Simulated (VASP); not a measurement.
Y: single point with r2SCAN

Y:

```xyz
2
Lattice="1.8095 3.2523 -0.0368 -1.8471 3.2740 -0.0485 0.0184 -0.0775 5.9392" Properties=species:S:1:pos:R:3 pbc="T T T"
Y    -0.0108    2.2732    1.2338
Y    -0.2037    4.2080    4.4207
```

| Property | Result |
| --- | --- |
| Program | VASP 6.6.1 |
| Task | single point |
| Functional | r2SCAN |
| Potentials or basis | VASP PAW PBE potentials, release 64 (Y_sv) |
| Cutoff | 550 eV |
| k mesh | 6 × 6 × 3, shifted |
| Occupations | fermi-dirac, width 0.1 eV |
| Spin | no spin polarisation |
| Dipole correction | no |
| Further INCAR settings | ALGO = Normal; EDIFF = 1e-06; NBANDS = 18 |

The pressure is -1.5 GPa and the largest force is 0.707 eV/Å. The band gap on the k mesh is zero (bands 11 and 12 overlap by 0.67 eV).

Forces on the atoms (eV/Å):
```
Y   -0.141 -0.105  0.685
Y    0.141  0.105 -0.685
```

Stress tensor (GPa, compression positive):
```
-1.37 -0.51 -0.42
-0.51 -1.70  0.36
-0.42  0.36 -1.47
```

Levels at points of the mesh, in eV from the Fermi level:
```
           k point  band 7  band 8  band 9  band 10  band 11  band 12  band 13  band 14  band 15  band 16
(0.08, 0.00, 0.00)  -23.40  -23.40   -4.61    -1.67     0.28     1.69     1.87     2.19     2.33     2.61
```

Run time: 8.4 min on 1 thread of Intel Xeon 8481C, with other jobs on the host, peak memory 0.25 GiB.

Caveat: the PAW data sets were made with another functional, which shifts forces and pressure a little.
